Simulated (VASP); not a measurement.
## MoH3: relaxation of cell and atoms with PBE

Crystal: MoH3.

```
H Mo
1.0
     4.27381    0.00000    0.00000
    -1.19717    4.37461    0.00000
    -1.71374   -0.57676    4.52211
H Mo
6 2
Direct
  0.07788 0.01122 0.39279
  0.92212 0.98878 0.60721
  0.16901 0.10372 0.59068
  0.83099 0.89628 0.40932
  0.00000 0.50000 0.50000
  0.50000 0.50000 0.00000
  0.00000 0.50000 0.00000
  0.50000 0.50000 0.50000
```

The cell was generated, and may not be a known phase.

```json
{
 "Program": "VASP 6.6.1",
 "Task": "relaxation of cell and atoms",
 "Functional": "PBE",
 "Potentials or basis": "VASP PAW PBE potentials, release 64 (H, Mo_sv)",
 "Cutoff": "500 eV",
 "k mesh": "3 × 3 × 3",
 "Occupations": "gaussian, width 0.15 eV",
 "Spin": "no spin polarisation",
 "Dipole correction": "no",
 "Further INCAR settings": "ALGO = Normal; EDIFF = 1e-07; IBRION = 2; EDIFFG = -0.08; NSW = 36; ISIF = 3"
}
```

```yaml
Relaxed_volume: 8.83 Å³/atom
Relaxed_cell: a = 3.566 Å, b = 5.203 Å, c = 4.162 Å, α = 105.27°, β = 90.17°, γ = 107.80°
Space_group_after_relaxing_to_0.1_Å: P-1 (No. 2)
Energy_gained_by_relaxing: 638.1 meV/atom
Ionic_steps: 30
Pressure_after_relaxing: 0.1 GPa
Largest_force_after_relaxing: 0.065 eV/Å
Band_gap_on_the_k_mesh: zero (bands 17 and 18 overlap by 1.49 eV)
```

Forces in eV/Å, atoms in the order of the input:
```
H   -0.029  0.039  0.043
H    0.029 -0.039 -0.043
H    0.012 -0.001 -0.047
H   -0.012  0.001  0.047
H    0.000  0.000  0.000
H    0.000  0.000  0.000
Mo   0.000  0.000  0.000
Mo   0.000  0.000  0.000
```

Stress tensor (GPa, compression positive):
```
 0.69 -0.37  0.16
-0.37 -0.47  0.03
 0.16  0.03  0.12
```

Step by step:
```
step  energy change (eV)  largest force (eV/Å)  pressure (GPa)  volume (Å³)
   1              0.0000                3.2060          -14.88        84.55
   2             -2.3724                2.1957           -9.22        73.09
   3             -3.0449                1.6081            9.58        62.34
   4             -3.0977                1.5772            3.46        64.74
   5             -3.6753                0.9290            1.47        64.95
   6             -4.0765                1.0263           -0.35        65.02
   7             -4.5392                0.8016           -0.92        64.78
   8             -4.7237                0.7063            0.33        64.23
   9             -4.7319                0.7008            1.68        63.84
  10             -4.7367                0.6997            1.19        63.97
  11             -4.8702                0.3237            0.18        64.96
  12             -4.8771                0.3432           -0.04        65.22
  13             -4.9394                0.2500            1.24        65.53
  14             -4.9608                0.5192            2.55        65.80
  15             -4.9911                0.3947            1.44        66.51
  16             -5.0185                0.2598           -1.19        68.22
  17             -5.0189                0.2472           -0.89        68.02
  18             -5.0298                0.2214           -0.57        67.94
  19             -5.0421                0.2242            0.33        67.71
  20             -5.0495                0.1639            0.10        67.82
  21             -5.0557                0.2897           -0.35        68.05
  22             -5.0614                0.1980            0.08        68.02
  23             -5.0651                0.1361            0.81        67.97
  24             -5.0721                0.1152            0.60        68.31
  25             -5.0880                0.0855           -0.02        69.32
  26             -5.0954                0.1653           -1.26        71.37
  27             -5.0967                0.1128           -0.89        70.77
  28             -5.1010                0.1726            0.49        70.56
  29             -5.1016                0.1209            0.14        70.61
  30             -5.1048                0.0648            0.11        70.64
```

Final structure:
```
H Mo
1.0
     3.51134   -0.20478    0.58719
    -1.24756    5.03169   -0.44556
    -0.73453   -0.96287    3.98214
H Mo
6 2
Direct
  0.30457 0.08857 0.30832
  0.69543 0.91143 0.69168
  0.30132 0.12761 0.51980
  0.69868 0.87239 0.48020
  0.00000 0.50000 0.50000
  0.50000 0.50000 0.00000
  0.00000 0.50000 0.00000
  0.50000 0.50000 0.50000
```

Levels at points of the mesh, in eV from the Fermi level:
```tsv
k point	band 13	band 14	band 15	band 16	band 17	band 18	band 19	band 20	band 21	band 22
(0.00, 0.00, 0.00)	-3.51	-2.64	-1.35	0.02	1.22	1.44	1.57	1.59	3.11	3.44
```

Run time: 12 min on 1 thread of Intel(R) Xeon(R) Processor (Emerald Rapids) (shared host), peak memory 0.22 GiB.

Caveat: the k points lie up to 0.62 Å⁻¹ apart in the final cell, too coarse for converged energies and pressures of a metal; the volume moved by over 15 % at a fixed basis, so the end points are rough; the relaxation stopped at a loose force limit of 0.08 eV/Å, so its end isn't a converged minimum.
